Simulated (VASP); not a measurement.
Write the native input for VASP 6.6.1 that does the following.

- Task: relaxation of the atoms
- Functional: revPBE
- Potentials or basis: VASP PAW PBE potentials, release 64 (I)
- Cutoff: 520 eV
- k mesh: 1 × 1 × 1
- Occupations: fermi-dirac, width 0.01 eV
- Spin: no spin polarisation
- Dipole correction: no
- Further INCAR settings: ALGO = Normal; EDIFF = 1e-06; IBRION = 2; EDIFFG = -0.01; NSW = 80

The structure of I2 lies in POSCAR:

```
I
1.0
   12.0000000000      0.0000000000      0.0000000000
    0.0000000000     12.3000000000      0.0000000000
    0.0000000000      0.0000000000     12.6000000000
I
2
Direct
    0.5000000000      0.5000000000      0.3936507937
    0.5000000000      0.5000000000      0.6063492063
```

One way to write it, as run:

INCAR

```
SYSTEM = I
PREC = Accurate ; ENCUT = 520
EDIFF = 1E-6 ; ISMEAR = -1
SIGMA = 0.01 ; LREAL = .FALSE.
LASPH = .TRUE. ; NELM = 60
ALGO = Normal ; ISIF = 2
LWAVE = .FALSE. ; LCHARG = .FALSE.
GGA = RE ; IBRION = 2
NSW = 80 ; EDIFFG = -0.01
```

KPOINTS

```
Automatic mesh
0
G
  1 1 1
  0 0 0
```

Potentials or basis: VASP PAW PBE potentials, release 64 (I).

Run with:

```console
$ cat potpaw_PBE.64/I/POTCAR > POTCAR
$ mpirun -np 1 vasp_gam > vasp.out
```

Results of the run:

| Quantity | Value |
| --- | --- |
| Energy gained by relaxing | 0.4 meV/atom |
| Ionic steps | 2 |
| Largest force after relaxing | 0.005 eV/Å |
| Gap between the frontier levels | 1.82 eV |

Caveat: the PAW data sets were made with another functional, which shifts forces and pressure a little; spin-orbit coupling is left out, which moves the levels of the heavy elements.

Run time: 3.2 min on 1 thread of AMD EPYC 7R43 64-Core Processor (Zen 3), with other jobs on the host, peak memory 1.4 GiB.
